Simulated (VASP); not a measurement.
Write the native input for VASP 6.6.1 that does the following.

```
Task                   : single point
Functional             : PBE
Potentials or basis    : VASP PAW PBE potentials, release 64 (Na_pv, Al, O)
Cutoff                 : 600 eV
k mesh                 : 3 × 3 × 2
Occupations            : gaussian, width 0.15 eV
Spin                   : no spin polarisation
Dipole correction      : no
Further INCAR settings : ALGO = Normal; EDIFF = 1e-06; NBANDS = 30
```

The structure of Na3AlO3 lies in POSCAR:

```
Na3AlO3
1.0
    4.7741862663      0.0000000000      0.0000000000
    0.0000000000      4.7741862663      0.0000000000
    0.0000000000      0.0000000000      7.3359396445
Na Al O
3 1 3
Direct
    0.0000000000      0.5000000000      0.5000000000
    0.5000000000      0.0000000000      0.5000000000
    0.5000000000      0.5000000000      0.5000000000
    0.5000000000      0.5000000000      0.0000000000
    0.5000000000      0.5000000000      0.7771795371
    0.5000000000      0.5000000000      0.2228204629
    0.0000000000      0.0000000000      0.5000000000
```

The cell was generated, and may not be a known phase.

These files were run (other wordings do the same):

INCAR

```
SYSTEM = Na3AlO3
ALGO = Normal
EDIFF = 1E-6
ENCUT = 600
GGA = PE
GGA_COMPAT = .FALSE.
ISIF = 2
ISMEAR = 0
LASPH = .TRUE.
LCHARG = .FALSE.
LREAL = .FALSE.
LWAVE = .FALSE.
NBANDS = 30
NELM = 120
PREC = Accurate
SIGMA = 0.15
```

KPOINTS

```
k-points
0
G
  3 3 2
  0 0 0
```

Potentials or basis: VASP PAW PBE potentials, release 64 (Na_pv, Al, O).

Launch:

```bash
$ cat potpaw_PBE.64/Na_pv/POTCAR potpaw_PBE.64/Al/POTCAR potpaw_PBE.64/O/POTCAR > POTCAR
$ mpirun -np 1 vasp_std > vasp.out
```

It gave:

The pressure is 0.5 GPa. The largest force is 0.127 eV/Å and the band gap on the k mesh is 0.05 eV (least direct gap 0.14 eV).

Caveat: the k points lie up to 0.44 Å⁻¹ apart; the smearing spreads over this small gap; semilocal functionals underestimate gaps, and a narrow one can read as zero.

Run time: 51 s on 1 thread of Intel(R) Xeon(R) Processor (Emerald Rapids), with other jobs on the host, peak memory 0.3 GiB.
